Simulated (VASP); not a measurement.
Here is a VASP 6.6.1 calculation.

File INCAR:

```
SYSTEM = KBr
ALGO = Normal ; EDIFF = 1E-8
ENCUT = 500 ; GGA = PE
GGA_COMPAT = .False. ; IBRION = 8
ISIF = 2 ; ISMEAR = 0
LASPH = .True. ; LCHARG = .False.
LEPSILON = .True. ; LREAL = .False.
LWAVE = .False. ; NELM = 120
NSW = 1 ; PREC = Accurate
SIGMA = 0.01
```

File KPOINTS:

```
k-points
0
Gamma
  6 6 6
  0 0 0
```

Contents of POSCAR:

```
KBr
1.0
    0.0000000000      3.3527671666      3.3527671666
    3.3527671666      0.0000000000      3.3527671666
    3.3527671666      3.3527671666      0.0000000000
K Br
1 1
Direct
    0.0000000000      0.0000000000      0.0000000000
    0.5000000000      0.5000000000      0.5000000000
```

Potentials or basis: VASP PAW PBE potentials, release 64 (K_sv, Br).

Launch:

```bash
$ cat potpaw_PBE.64/K_sv/POTCAR potpaw_PBE.64/Br/POTCAR > POTCAR
$ mpirun -np 1 vasp_std > vasp.out
```

**Question.** Predict the electronic dielectric tensor (diagonal).

**Answer.** 2.50.

**Question.** Estimate the Born charges (mean of the diagonal).

**Answer.** K +1.14; Br -1.14 e.

**Question.** Estimate the highest phonon frequency at Γ, LO-TO splitting left out.

**Answer.** 101 cm⁻¹.

Born effective charge tensors (e):
atom 1, K
```
1.14 0.00 0.00
0.00 1.14 0.00
0.00 0.00 1.14
```
atom 2, Br
```
-1.14  0.00  0.00
 0.00 -1.14  0.00
 0.00  0.00 -1.14
```

The PBE phonon run behind this took 5.7 min of wall time on one MPI rank of Intel Xeon 8481C. The host was shared with other jobs.
